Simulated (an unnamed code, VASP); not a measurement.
# SnSe2: VASP beside the unnamed code

INCAR

```
PREC = Accurate ; ENCUT = 500
EDIFF = 1E-7 ; ISMEAR = -1
SIGMA = 0.05 ; LREAL = False
LASPH = True ; NELM = 120
ALGO = Normal ; ISIF = 3
LWAVE = False ; LCHARG = False
GGA = LIBXC ; LIBXC1 = GGA_X_B88
LIBXC2 = GGA_C_PBE ; IBRION = 2
NSW = 60 ; EDIFFG = -0.01
GGA_COMPAT = False ; NELMIN = 4
```

KPOINTS

```
regular mesh
0
Gamma
  8 8 5
```

Contents of POSCAR:

```
SnSe2
1.0
    3.8110000000      0.0000000000      0.0000000000
   -1.9055000000      3.3004228138      0.0000000000
    0.0000000000      0.0000000000      6.1360000000
Sn Se
1 2
Direct
    0.0000000000      0.0000000000      0.0000000000
    0.6666666667      0.3333333333      0.7510000000
    0.3333333333      0.6666666667      0.2490000000
```

input.yaml

```yaml
crystal:
  lattice:
    - [3.811, 0.0, 0.0]
    - [-1.9055, 3.3004228138, 0.0]
    - [0.0, 0.0, 6.136]
  atoms:
    - { symbol: Sn, position: [0.0, 0.0, 0.0] }
    - { symbol: Se, position: [0.6666666667, 0.3333333333, 0.751] }
    - { symbol: Se, position: [0.3333333333, 0.6666666667, 0.249] }
hamiltonian:
  xc: { exchange: b88, correlation: pbe }
  pseudopotentials: { kind: paw }
kpoints:
  mp_grid: { grid: [8, 8, 5] }
scf:
  occupations: { method: fermi_dirac, width: 0.05 }
output:
  forces: true
  stress: true
relax:
  f_tol: 0.01
  max_steps: 40
  cell: { stress_tol: 0.05 }
```

Alike in both runs: task relaxation of cell and atoms; functional b88 exchange, pbe correlation; k mesh 8 × 8 × 5; occupations fermi-dirac, width 0.05 eV; no spin polarisation.

```csv
,VASP,unnamed code
version,VASP 6.6.1,unnamed code
potentials or method,"VASP PAW PBE potentials, release 64 (Sn_d, Se)",unnamed-code PAW
plane-wave cutoff (eV),500,420
valence electrons in the cell,26,46
```

```csv
,VASP,unnamed code,unnamed code less VASP
relaxed volume (Å³/atom),35.13,39.90,+4.769
relaxed cell length with the largest relative difference (Å),8.113,9.216,+1.1031
```

VASP's potentials were made for PBE, not for b88 exchange, pbe correlation. One of these differences is far larger than is usual between the two programs; its cause wasn't traced. VASP's potentials hold 26 valence electrons a cell and the unnamed code's 46, so a difference there can come from the potentials and not from the codes.

Noted on VASP's run: the volume moved by over 15 %. Noted on the unnamed code's run: the volume moved by over 15 %; odd divisions of the mesh miss points on the zone boundary, where band edges often lie, so the gap on the mesh can be too wide; the plane-wave basis is chosen anew once the cell has moved, so the energies of steps on either side of that aren't comparable.

How long it took:

|  | VASP | unnamed code |
| --- | --- | --- |
| wall time | not given | 81 s |
| run on | 1 core | 2 threads |
| processor | Intel Xeon 6975P-C (Granite Rapids) | Arm Neoverse V1 |
| launch command | `mpirun -np 1 vasp_std > vasp.out` | `dft run input.yaml --threads 2 --pin off --max-ram 5120MiB --backend cpu --events-out ev --progress --plain --runs-dir out` |

Each run was timed once on a shared host, so it is rough. The unnamed code's time covers its whole relaxation, of 22 steps. The unnamed code was a development build. These times show the scale of the cost.
